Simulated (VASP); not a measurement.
# NiO2 (P-3m1) in VASP: a series of runs

Runs on NiO2. Level: PBEsol. Tasks: single point.

Everything below comes from runs of VASP 6.6.1. Logs are shortened: lines on timing, memory, paths and dates and some standing lists are left out, and cuts for length are marked.

### 1 The cell of the first run

It takes space group P-3m1 (No. 164, trigonal). Conventional cell: a = 2.863 Å, b = 2.863 Å, c = 4.615 Å, α = 90.00°, β = 90.00°, γ = 120.00°. Within 2.5 Å of Ni (site symmetry -3m) lie 6 O at 1.87 Å. Within 2.5 Å of O (site symmetry 3m) lie 3 Ni at 1.87 Å and 3 O at 2.42 Å.

### 2 Single point, PBEsol

INCAR reads:

```
PREC = Accurate
ENCUT = 700
EDIFF = 1E-6
ISMEAR = 0
SIGMA = 0.05
LREAL = F
LASPH = T
NELM = 120
ALGO = Normal
ISIF = 2
LWAVE = F
LCHARG = F
GGA = PS
NBANDS = 22
GGA_COMPAT = F
```

KPOINTS reads:

```
Automatic mesh
0
Gamma
  12 12 6
```

POSCAR reads:

```
NiO2
1.0
    2.8630040567      0.0000000000      0.0000000000
   -1.4315020284      2.4794342443      0.0000000000
    0.0000000000      0.0000000000      4.6151063372
Ni O
1 2
Direct
    0.0000000000      0.0000000000      0.5000000000
    0.6666666667      0.3333333333      0.6912080179
    0.3333333333      0.6666666667      0.3087919821
```

Potentials or basis: VASP PAW PBE potentials, release 64 (Ni_sv_GW, O).

Started as:

```bash
cat potpaw_PBE.64/Ni_sv_GW/POTCAR potpaw_PBE.64/O/POTCAR > POTCAR
mpirun -np 1 vasp_std > vasp.out
```

OUTCAR:

```text
PREC = Accurate
   ENCUT = 700
   EDIFF = 1E-6
   ISMEAR = 0
   LREAL = F
   LASPH = T
   NELM = 120
   ISIF = 2
   GGA = PS

 ion  position               nearest neighbor table
   1  0.000  0.000  0.500-   2 1.87   3 1.87   2 1.87   3 1.87   2 1.87   3 1.87
   2  0.667  0.333  0.691-   1 1.87   1 1.87   1 1.87
   3  0.333  0.667  0.309-   1 1.87   1 1.87   1 1.87

  LATTYP: Found a hexagonal cell.
 ALAT       =     2.8630040567
 C/A-ratio  =     1.6119803695

  Lattice vectors:

 A1 = (   2.8630040567,   0.0000000000,   0.0000000000)
 A2 = (  -1.4315020284,   2.4794342443,   0.0000000000)
 A3 = (   0.0000000000,   0.0000000000,   4.6151063372)

Analysis of symmetry for initial positions (statically):
=====================================================================
 Subroutine PRICEL returns:
 Original cell was already a primitive cell.

 Routine SETGRP: Setting up the symmetry group for a
 hexagonal supercell.

 Subroutine GETGRP returns: Found 12 space group operations
 (whereof 12 operations were pure point group operations)
 out of a pool of 24 trial point group operations.

The static configuration has the point symmetry D_3d.

Analysis of symmetry for dynamics (positions and initial velocities):
=====================================================================
 Subroutine PRICEL returns:
 Original cell was already a primitive cell.

 Routine SETGRP: Setting up the symmetry group for a
 hexagonal supercell.

 Subroutine GETGRP returns: Found 12 space group operations
 (whereof 12 operations were pure point group operations)
 out of a pool of 24 trial point group operations.

The dynamic configuration has the point symmetry D_3d.

 Subroutine INISYM returns: Found 12 space group operations
 (whereof 12 operations are pure point group operations),
 and found     1 'primitive' translations

----------------------------------------------------------------------------------------

                                     Primitive cell

  volume of cell :      32.7609

  direct lattice vectors                    reciprocal lattice vectors
     2.863004057  0.000000000  0.000000000     0.349283473  0.201658907  0.000000000
    -1.431502028  2.479434244  0.000000000     0.000000000  0.403317814  0.000000000
     0.000000000  0.000000000  4.615106337     0.000000000  0.000000000  0.216679731

  length of vectors
     2.863004057  2.863004057  4.615106337     0.403317814  0.403317814  0.216679731

  position of ions in fractional coordinates (direct lattice)
     0.000000000  0.000000000  0.500000000
     0.666666667  0.333333333  0.691208018
     0.333333333  0.666666667  0.308791982

  ion indices of the primitive-cell ions
   primitive index   ion index
                 1           1
                 2           2
                 3           3

----------------------------------------------------------------------------------------

 KPOINTS: Automatic mesh

Automatic generation of k-mesh.
 Grid dimensions read from file:
 generate k-points for:   12   12    6

 Generating k-lattice:

  Cartesian coordinates                     Fractional coordinates (reciprocal lattice)
     0.029106956  0.016804909  0.000000000     0.083333333 -0.000000000  0.000000000
     0.000000000  0.033609818  0.000000000     0.000000000  0.083333333  0.000000000
     0.000000000  0.000000000  0.036113289     0.000000000  0.000000000  0.166666667

  Length of vectors
     0.033609818  0.033609818  0.036113289

  Shift w.r.t. Gamma in fractional coordinates (k-lattice)
     0.000000000  0.000000000  0.000000000

 Subroutine IBZKPT returns following result:
 ===========================================

 Found    100 irreducible k-points:

 Following reciprocal coordinates:
            Coordinates               Weight
  0.000000  0.000000  0.000000      1.000000
  0.083333  0.000000  0.000000      6.000000
  0.166667 -0.000000  0.000000      6.000000
  0.250000  0.000000  0.000000      6.000000
  0.333333 -0.000000  0.000000      6.000000
  0.416667  0.000000  0.000000      6.000000
[... 16 lines left out ...]
  0.166667 -0.000000  0.166667      6.000000
  0.000000  0.166667  0.166667      6.000000
 [... further k-points ...]
   k-points           NKPTS =    100   k-points in BZ     NKDIM =    100   number of bands    NBANDS=     22
   number of dos      NEDOS =    301   number of ions     NIONS =      3
   total plane-waves  NPLWV =  31360
   dimension x,y,z NGX =    28 NGY =   28 NGZ =   40
   dimension x,y,z NGXF=    56 NGYF=   56 NGZF=   80
   ions per type =               1   2
   NGX,Y,Z   is equivalent  to a cutoff of  16.26, 16.26, 14.41 a.u.
   NGXF,Y,Z  is equivalent  to a cutoff of  32.52, 32.52, 28.82 a.u.
 SYSTEM =  unknown system
   PREC   = accura    normal or accurate (medium, high low for compatibility)
   ISTART =      0    job   : 0-new  1-cont  2-samecut
   ICHARG =      2    charge: 1-file 2-atom 10-const
   ISPIN  =      1    spin polarized calculation?
   LNONCOLLINEAR =      F non collinear calculations
   LSORBIT =      F    spin-orbit coupling
   LASPH  =      T    aspherical Exc in radial PAW
   ENCUT  =  700.0 eV  51.45 Ry    7.17 a.u.   6.18  6.18  9.96*2*pi/ulx,y,z
   NELM   =    120;   NELMIN=  2; NELMDL= -5     # of ELM steps
   EDIFF  = 0.1E-05   stopping-criterion for ELM
   LREAL  =      F    real-space projection
   EDIFFG = 0.1E-04   stopping-criterion for IOM
   NSW    =      0    number of steps for IOM
   IBRION =     -1    ionic relax: 0-MD 1-quasi-New 2-CG
   NFREE  =      0    steps in history (QN), initial steepest desc. (CG)
   ISIF   =      2    stress and relaxation
   ISYM   =      2    0-nonsym 1-usesym 2-fastsym
   POTIM  = 0.5000    time-step for ionic-motion
   TEBEG  =    0.0;   TEEND  =   0.0 temperature during run
   PSTRESS=    0.0 pullay stress
   NELECT =      30.0000    total number of electrons
   NUPDOWN=      -1.0000    fix difference up-down
   EMIN   =  10.00;   EMAX   =-10.00  energy-range for DOS
   EFERMI =   0.00;   METHOD = LEGACY
   ISMEAR =     0;   SIGMA  =   0.05  broadening in eV -4-tet -1-fermi 0-gaus
   EFERMI_NEDOS =   21; number of points for ismear=-14 and -15
   IALGO  =     38    algorithm
   IMIX   =      4    mixing-type and parameters
     AMIX     =   0.40;   BMIX     =  1.00
     AMIX_MAG =   1.60;   BMIX_MAG =  1.00
  volume/ion in A,a.u.               =      10.92        73.69
  Fermi-wavevector in a.u.,A,eV,Ry     =   1.589754  3.004199 34.386230  2.527317
  Thomas-Fermi vector in A             =   2.688554
   LORBIT       =      0    0 simple, 1 ext, 2 COOP (PROOUT), +10 PAW based schemes
   GGA     = PS    functional components
   LHFCALC =     F    Hartree Fock is set to
   AEXX    =    0.0000 exact exchange contribution
   IVDW    =     0    specifies the selected vdW correction
   LEPSILON=     F    determine dielectric tensor
   LRPA    =     F    only Hartree local field effects (RPA)
 non-spin polarized calculation
 Gauss-broadening in eV      SIGMA  =   0.05
  energy-cutoff  :      700.00
  volume of cell :       32.76
 maximum number of plane-waves:      1404
 NGX is ok and might be reduce to    28
   NGX = 13   NGY = 13   NGZ = 19

 number of electron      29.9999994 magnetization

 Free energy of the ion-electron system (eV)
  ---------------------------------------------------
  ext. energy  EPLUGINS =         0.00000000
  ---------------------------------------------------
  free energy    TOTEN  =       -19.72961994 eV

  energy without entropy =      -19.72961994  energy(sigma->0) =      -19.72961994

 E-fermi :   2.4231     XC(G=0): -10.9105

 val. band max:        1.8256610044   @ k =   0.0833   0.0000   0.5000
 cond. band min:       2.6824613446   @ k =   0.3333  -0.0000   0.3333
 fundamental gap:      0.8568003402
 Fermi energy:         2.4231249438

 k-point     1 :       0.0000    0.0000    0.0000
  band No.  band energies     occupation
      1    -102.1224      2.00000
      2     -62.7462      2.00000
      3     -62.7462      2.00000
      4     -62.3357      2.00000
      5     -17.8861      2.00000
      6     -15.1284      2.00000
[... 14 lines left out ...]
     21      20.5518      0.00000
     22      20.5518      0.00000

 k-point     2 :       0.0833    0.0000    0.0000
  band No.  band energies     occupation
      1    -102.1220      2.00000
      2     -62.7488      2.00000
      3     -62.7469      2.00000
      4     -62.3353      2.00000
      5     -17.7974      2.00000
      6     -15.1473      2.00000
[... 14 lines left out ...]
     21      19.8700      0.00000
     22      20.7859      0.00000

 k-point     3 :       0.1667   -0.0000    0.0000
  band No.  band energies     occupation
      1    -102.1214      2.00000
      2     -62.7563      2.00000
      3     -62.7486      2.00000
      4     -62.3343      2.00000
      5     -17.5439      2.00000
      6     -15.2036      2.00000
[... 14 lines left out ...]
     21      18.6192      0.00000
     22      21.4710      0.00000

 k-point     4 :       0.2500    0.0000    0.0000
  band No.  band energies     occupation
      1    -102.1206      2.00000
      2     -62.7665      2.00000
      3     -62.7511      2.00000
      4     -62.3329      2.00000
      5     -17.1629      2.00000
      6     -15.2969      2.00000
[... 14 lines left out ...]
     21      17.5427      0.00000
     22      20.1821      0.00000

 k-point     5 :       0.3333   -0.0000    0.0000
  band No.  band energies     occupation
      1    -102.1197      2.00000
      2     -62.7766      2.00000
      3     -62.7535      2.00000
      4     -62.3314      2.00000
      5     -16.7170      2.00000
      6     -15.4296      2.00000
[... 417 lines left out ...]
 k-point    22 :       0.0000    0.0833    0.1667
  band No.  band energies     occupation
      1    -102.1220      2.00000
      2     -62.7489      2.00000
      3     -62.7468      2.00000
      4     -62.3353      2.00000
      5     -17.7786      2.00000
      6     -15.1823      2.00000
[... 14 lines left out ...]
     21      19.8915      0.00000
     22      20.7803      0.00000

 k-point    23 :       0.1667   -0.0000    0.1667
  band No.  band energies     occupation
      1    -102.1213      2.00000
      2     -62.7563      2.00000
      3     -62.7486      2.00000
      4     -62.3342      2.00000
      5     -17.5264      2.00000
      6     -15.2324      2.00000
[... 14 lines left out ...]
     21      18.6466      0.00000
     22      21.5818      0.00000

 k-point    24 :       0.0000    0.1667    0.1667
  band No.  band energies     occupation
      1    -102.1213      2.00000
      2     -62.7563      2.00000
      3     -62.7486      2.00000
      4     -62.3342      2.00000
      5     -17.5255      2.00000
      6     -15.2345      2.00000
[... 14 lines left out ...]
     21      18.6648      0.00000
     22      21.3960      0.00000

 [... further k-points ...]

------------------------ aborting loop because EDIFF is reached ----------------------------------------

  FORCE on cell =-STRESS in cart. coord.  units (eV):
  Direction    XX          YY          ZZ          XY          YZ          ZX
  --------------------------------------------------------------------------------------
  -------------------------------------------------------------------------------------
  Total       -1.6466787     -1.6466787      0.4510140      0.0000000      0.0000000     -0.0000000
  in kB      -80.5310156    -80.5310156     22.0568933      0.0000000      0.0000000     -0.0000000
  external PRESSURE =     -46.3350460 kB  Pullay stress =       0.0000000 kB

 VOLUME and BASIS-vectors are now :
 -----------------------------------------------------------------------------
  energy-cutoff  :      700.00
  volume of cell :       32.76
      direct lattice vectors                 reciprocal lattice vectors
     2.863004057  0.000000000  0.000000000     0.349283473  0.201658907  0.000000000
    -1.431502028  2.479434244  0.000000000     0.000000000  0.403317814  0.000000000
     0.000000000  0.000000000  4.615106337     0.000000000  0.000000000  0.216679731

 POSITION                                       TOTAL-FORCE (eV/Angst)
 -----------------------------------------------------------------------------------
      0.00000      0.00000      2.30755        -0.000000      0.000000      0.000000
      1.43150      0.82648      3.19000         0.000000     -0.000000      0.290936
     -0.00000      1.65296      1.42511        -0.000000      0.000000     -0.290936
 -----------------------------------------------------------------------------------
    total drift:                               -0.000000      0.000000      0.000000

  FREE ENERGIE OF THE ION-ELECTRON SYSTEM (eV)
  ---------------------------------------------------
  free  energy   TOTEN  =       -19.7296199392 eV

  energy  without entropy=      -19.7296199392  energy(sigma->0) =      -19.72961994
```

Wall time 82 s (1 thread of AMD EPYC 9R45 (Zen 5), shared host); peak memory 0.25 GiB.

Results:

| Property | Result |
| --- | --- |
| Free energy | -19.7296 eV |
| Pressure | -4.6 GPa |
| Largest force | 0.291 eV/Å |
| Band gap on the k mesh | 0.86 eV (least direct gap 1.19 eV) |

Forces on the atoms (eV/Å):
```
Ni   0.000  0.000  0.000
O    0.000  0.000  0.291
O    0.000  0.000 -0.291
```

Stress tensor (GPa, compression positive):
```
-8.05  0.00  0.00
 0.00 -8.05  0.00
 0.00  0.00  2.21
```

Caveat: the stress differs along the axes, from -8 to 2 GPa; the PAW data sets were made with another functional, which shifts forces and pressure a little; the run has no spin polarisation. A k mesh can miss the band edges.

(Continued in part 2 of 2.)
